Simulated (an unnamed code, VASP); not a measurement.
## Os3Pd in VASP and in the unnamed code

```
CELL_PARAMETERS angstrom
-1.92259 1.92259 3.90799
1.92259 -1.92259 3.90799
1.92259 1.92259 -3.90799
ATOMIC_POSITIONS crystal
Pd 0.00000 0.00000 0.00000
Os 0.50000 0.50000 0.00000
Os 0.25000 0.75000 0.50000
Os 0.75000 0.25000 0.50000
```

Alike in both runs: functional PBE; k mesh 16 × 16 × 16; occupations gaussian, width 0.1 eV; no spin polarisation.

The unnamed code relaxed the structure, and its values are those at the end. VASP's run is a single point on that final structure, the one shown.

```csv
,VASP,unnamed code
version,VASP 6.6.1,unnamed code
potentials or method,"VASP PAW PBE potentials, release 64 (Pd, Os)","scalar-relativistic, plane waves, PAW"
plane-wave cutoff (eV),520,420
valence electrons in the cell,34,66
```

The unnamed code gave:

- gap on the k mesh at the Fermi level (eV): none
- pressure (GPa): 0.0

Q: What did VASP give for the same quantities?

A: gap on the k mesh at the Fermi level (eV): none; pressure (GPa): -0.4.

A gap of «none» marks a metal or a gap that the smearing closes. With one functional, cell and mesh, what is left measures potentials, basis and numerics. VASP's potentials hold 34 valence electrons a cell and the unnamed code's 66, so a difference there can come from the potentials and not from the codes.

Spin-orbit coupling is off throughout.

Cost of the runs:

|  | VASP | unnamed code |
| --- | --- | --- |
| wall time | not given | 115 s |
| run on | 1 core | 1 thread |
| processor | AMD EPYC 7R43 (Zen 3) | Intel Xeon Platinum 8488C (Sapphire Rapids) |
| launch command | `mpirun -np 1 vasp_std > vasp.out` | `dft run input.yaml --threads 1 --pin off --max-ram 2560MiB --backend cpu --events-out ev --progress --plain --runs-dir out` |

Each time is that of a single run on a shared host, so it is rough. The unnamed code's time covers its whole relaxation, of 4 steps. The unnamed code was a development build.
